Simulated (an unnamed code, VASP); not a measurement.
# Mg2Cl: VASP beside the unnamed code

The input INCAR:

```
PREC = Accurate ; ENCUT = 600
EDIFF = 1E-6 ; ISMEAR = 0
SIGMA = 0.1 ; LREAL = False
LASPH = True ; NELM = 100
ALGO = Normal ; ISIF = 3
LWAVE = False ; LCHARG = False
GGA = PE ; IBRION = 2
NSW = 90 ; EDIFFG = -0.04
```

The input KPOINTS:

```
regular mesh
0
Gamma
  4 2 6
```

File POSCAR:

```
Mg2Cl
1.0
    5.5727164222      0.0000000000      0.0000000000
    0.0000000000      8.1709773455      0.0000000000
    0.0000000000      0.0000000000      3.3573429242
Mg Cl
4 2
Direct
    0.3254795154      0.8496675442      0.5000000000
    0.8254795154      0.6503324558      0.0000000000
    0.6745204846      0.1503324558      0.5000000000
    0.1745204846      0.3496675442      0.0000000000
    0.5000000000      0.5000000000      0.5000000000
    0.0000000000      0.0000000000      0.0000000000
```

Input for the unnamed code:

```yaml
crystal:
  lattice:
    - [5.5727164222, 0.0, 0.0]
    - [0.0, 8.1709773455, 0.0]
    - [0.0, 0.0, 3.3573429242]
  atoms:
    - { symbol: Mg, position: [0.3254795154, 0.8496675442, 0.5] }
    - { symbol: Mg, position: [0.8254795154, 0.6503324558, 0.0] }
    - { symbol: Mg, position: [0.6745204846, 0.1503324558, 0.5] }
    - { symbol: Mg, position: [0.1745204846, 0.3496675442, 0.0] }
    - { symbol: Cl, position: [0.5, 0.5, 0.5] }
    - { symbol: Cl, position: [0.0, 0.0, 0.0] }
basis:
  ecutwfc: 420
kpoints:
  mp_grid: { grid: [4, 2, 6] }
hamiltonian:
  xc: pbe
scf:
  occupations: { method: gaussian, width: 0.1 }
  lower_state_search: "off"
output:
  forces: true
  stress: true
  eigenvalues: true
relax:
  adjacent_minimum: "off"
  f_tol: 0.04
  max_steps: 70
  cell: { stress_tol: 0.4 }
```

Alike in both runs: task relaxation of cell and atoms; functional PBE; k mesh 4 × 2 × 6; occupations gaussian, width 0.1 eV; no spin polarisation.

```csv
,VASP,unnamed code
version,VASP 6.6.1,unnamed code
potentials or method,"VASP PAW PBE potentials, release 64 (Mg, Cl)","scalar-relativistic, plane waves, PAW"
plane-wave cutoff (eV),600,420
valence electrons in the cell,22,54
```

The unnamed code gave:

| Property | Result |
| --- | --- |
| gap on the k mesh at the Fermi level, each at its own relaxed structure (eV) | none |
| relaxed volume (Å³/atom) | 25.44 |
| relaxed length of the cell vector where the two differ most in proportion (Å) | 3.316 |

Task: What did VASP give for the same quantities?

Result: gap on the k mesh at the Fermi level, each at its own relaxed structure (eV): none; relaxed volume (Å³/atom): 25.30; relaxed length of the cell vector where the two differ most in proportion (Å): 3.289.

A gap of «none» marks a metal or a gap that the smearing closes. VASP's potentials hold 22 valence electrons a cell and the unnamed code's 54, so a difference there can come from the potentials and not from the codes.

The k mesh is coarse, so the values compare programs but aren't converged.

Time and hardware:

|  | VASP | unnamed code |
| --- | --- | --- |
| wall time | not given | 20 s |
| run on | 1 core | 1 thread |
| processor | Intel Xeon 6975P-C (Granite Rapids) | Arm Neoverse V1 |
| launch command | `mpirun -np 1 vasp_std > vasp.out` | `dft run input.yaml --threads 1 --pin off --max-ram 2560MiB --backend cpu --events-out ev --progress --plain --runs-dir out` |

Each run was timed once on a shared host, so it is rough. The unnamed code's time covers its whole relaxation, of 3 steps. The unnamed code was a development build.
